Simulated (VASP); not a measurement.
# SnTe (Fm-3m) in VASP: a series of runs, part 2 of 2

VASP 6.6.1. Earlier steps stand in the parts before.

### Step 4. Elastic constants, LDA

Input file INCAR:

```
SYSTEM = SnTe
ALGO     = Normal         ! electronic algorithm
EDIFF    = 1E-8           ! SCF threshold, eV
ENCUT    = 600            ! plane-wave cutoff, eV
IBRION   = 6              ! ionic algorithm
ISIF     = 3              ! what is computed and relaxed
ISMEAR   = -1             ! smearing method
LASPH    = .TRUE.         ! aspherical terms in the spheres
LCHARG   = .FALSE.        ! write CHGCAR
LREAL    = .FALSE.        ! projectors in reciprocal space
LWAVE    = .FALSE.        ! write WAVECAR
NBANDS   = 17             ! bands
NELM     = 60             ! most SCF steps
NFREE    = 2            
NSW      = 1              ! ionic steps
POTIM    = 0.015          ! step
PREC     = Accurate       ! precision mode
SIGMA    = 0.05           ! smearing width, eV
```

Input file KPOINTS:

```
k-points
0
G
  5 5 5
  0 0 0
```

Input file POSCAR:

```
SnTe
1.0
    0.0000000000      3.1508500000      3.1508500000
    3.1508500000      0.0000000000      3.1508500000
    3.1508500000      3.1508500000      0.0000000000
Te Sn
1 1
Direct
    0.5000000000      0.5000000000      0.5000000000
    0.0000000000      0.0000000000      0.0000000000
```

Potentials or basis: VASP PAW LDA potentials, release 64 (Te, Sn_d).

Launch:

```console
$ cat potpaw_LDA.64/Te/POTCAR potpaw_LDA.64/Sn_d/POTCAR > POTCAR
$ mpirun -np 1 vasp_std > vasp.out
```

OUTCAR:

```text
SYSTEM = SnTe
   EDIFF = 1E-8
   ENCUT = 600
   IBRION = 6
   ISIF = 3
   ISMEAR = -1
   LASPH = .TRUE.
   LREAL = .FALSE.
   NELM = 60
   NFREE = 2
   NSW = 1
   POTIM = 0.015
   PREC = Accurate

 ion  position               nearest neighbor table
[... 792 lines left out ...]
   1 f  =    0.001454 THz     0.009135 2PiTHz    0.048494 cm-1     0.006012 meV
             X         Y         Z           dx          dy          dz
      3.150850  3.150850  3.150850     0.020457    0.118424    0.708936
      0.000000  0.000000  0.000000     0.019772    0.114457    0.685183
[... 21 lines left out ...]
   6 f/i=    1.433038 THz     9.004044 2PiTHz   47.801006 cm-1     5.926567 meV
             X         Y         Z           dx          dy          dz
      3.150850  3.150850  3.150850    -0.638154   -0.152954   -0.228762
      0.000000  0.000000  0.000000     0.660276    0.158256    0.236692

--------------------------------------------------------------------------------------------------------

 ELASTIC MODULI CONTR FROM IONIC RELAXATION (kBar)
 Direction    XX          YY          ZZ          XY          YZ          ZX
 --------------------------------------------------------------------------------
 XX           0.0000      0.0000      0.0000      0.0000      0.0000      0.0000
 YY           0.0000      0.0000      0.0000      0.0000      0.0000      0.0000
 ZZ           0.0000      0.0000      0.0000      0.0000      0.0000      0.0000
 XY           0.0000      0.0000      0.0000      0.0000      0.0000      0.0000
 YZ           0.0000      0.0000      0.0000      0.0000      0.0000      0.0000
 ZX           0.0000      0.0000      0.0000      0.0000      0.0000      0.0000
 --------------------------------------------------------------------------------

 TOTAL ELASTIC MODULI (kBar)
 Direction    XX          YY          ZZ          XY          YZ          ZX
 --------------------------------------------------------------------------------
 XX        1302.1360     19.4892     19.4892     -0.0000      0.0000     -0.0000
 YY          19.4892   1302.1360     19.4892      0.0000     -0.0000      0.0000
 ZZ          19.4892     19.4892   1302.1360      0.0000      0.0000     -0.0000
 XY          -0.0000      0.0000      0.0000    177.2777     -0.0000      0.0000
 YZ           0.0000     -0.0000      0.0000     -0.0000    177.2777     -0.0000
 ZX          -0.0000      0.0000     -0.0000      0.0000     -0.0000    177.2777
 --------------------------------------------------------------------------------
```

OSZICAR:

```text
N       E                     dE             d eps       ncg     rms          rms(c)
DAV:   1     0.131062082043E+03    0.13106E+03   -0.10046E+04   340   0.145E+03
DAV:   2     0.364873564814E+01   -0.12741E+03   -0.12392E+03   349   0.360E+02
DAV:   3    -0.850763419353E+01   -0.12156E+02   -0.11865E+02   421   0.953E+01
[... 189 lines left out ...]
DAV:   3    -0.883076661398E+01   -0.36817E-04   -0.67125E-04   798   0.220E-01    0.639E-02
DAV:   4    -0.883076681330E+01   -0.19933E-06   -0.50883E-05   935   0.679E-02    0.254E-02
DAV:   5    -0.883076724303E+01   -0.42973E-06   -0.20034E-06   753   0.934E-03    0.371E-03
DAV:   6    -0.883076725679E+01   -0.13757E-07   -0.89432E-08   735   0.219E-03    0.146E-03
DAV:   7    -0.883076725512E+01    0.16689E-08   -0.15003E-08   432   0.118E-03
  17 F= -.88307673E+01 E0= -.88307430E+01  d E =-.484109E-04
```

stdout:

```text
POSCAR found type information on POSCAR TeSn
 POSCAR found :  2 types and       2 ions
 scaLAPACK will be used
 LDA part: xc-table for (Slater(with rela. corr.)+CA(PZ))
 , standard interpolation
 POSCAR, INCAR and KPOINTS ok, starting setup
 FFT: planning ... GRIDC
 FFT: planning ... GRID_SOFT
 FFT: planning ... GRID
 WAVECAR not read
 entering main loop
 Found     2 degrees of freedom:
 Adding 6 more for cell shape distortion
 Finite differences POTIM= 0.01500 DOF=   8
 bond charge predicted
 Finite differences progress:
 bond charge predicted
 Finite differences progress:
 bond charge predicted
 Finite differences progress:
 bond charge predicted
 Finite differences progress:
 bond charge predicted
 Finite differences progress:
 bond charge predicted
 Finite differences progress:
 bond charge predicted
 Finite differences progress:
 bond charge predicted
 Finite differences progress:
 bond charge predicted
 Finite differences progress:
 bond charge predicted
 Finite differences progress:
 bond charge predicted
 Finite differences progress:
 bond charge predicted
 Finite differences progress:
 bond charge predicted
 Finite differences progress:
 bond charge predicted
 Finite differences progress:
 bond charge predicted
 Finite differences progress:
 bond charge predicted
 Finite differences progress:
```

Run time: 4.8 min. Hardware: 1 thread of Intel Xeon 6975P-C, shared host; peak memory 0.23 GiB.

What came out:

| Item | Value |
| --- | --- |
| Elastic constants C11, C12, C44 | 129, 0, 18 GPa |
| Voigt bulk modulus | 43 GPa |
| Highest phonon frequency at Γ, LO-TO splitting left out | 0 cm⁻¹ |
| Most unstable mode | 48i cm⁻¹ |

Phonon frequencies in cm⁻¹ (negative: imaginary):
```
              q point        frequencies
(0.000, 0.000, 0.000)  -48 -48 -48 0 0 0
```

Elastic tensor in Voigt notation (GPa, in the Cartesian axes of the cell as first typed):
```
129   0   0   0   0   0
  0 129   0   0   0   0
  0   0 129   0   0   0
  0   0   0  18   0   0
  0   0   0   0  18   0
  0   0   0   0   0  18
```

Clamped-ion elastic tensor (GPa):
```
129   0   0   0   0   0
  0 129   0   0   0   0
  0   0 129   0   0   0
  0   0   0  18   0   0
  0   0   0   0  18   0
  0   0   0   0   0  18
```

Note on the elastic constants: the cell is under a tension of 1.5 GPa (a pressure of −1.5 GPa), the mean of the first three numbers on OUTCAR's first "in kB" line. With IBRION = 6, VASP's tables follow a convention in which the nine constants of the upper-left block (C11, C12, …, C33) lack the cell's pressure, while stability, moduli and sound speeds follow from the slopes of stress against strain, which include it. So 1.5 GPa was taken from those nine, and the others, such as C44, are unchanged. That makes C11 129 GPa in place of 130, and the Voigt bulk modulus 43 GPa in place of 45. The table in the OUTCAR excerpt is as VASP printed it.

Caveat: the cell is under stress, which shifts elastic constants; some modes are imaginary.
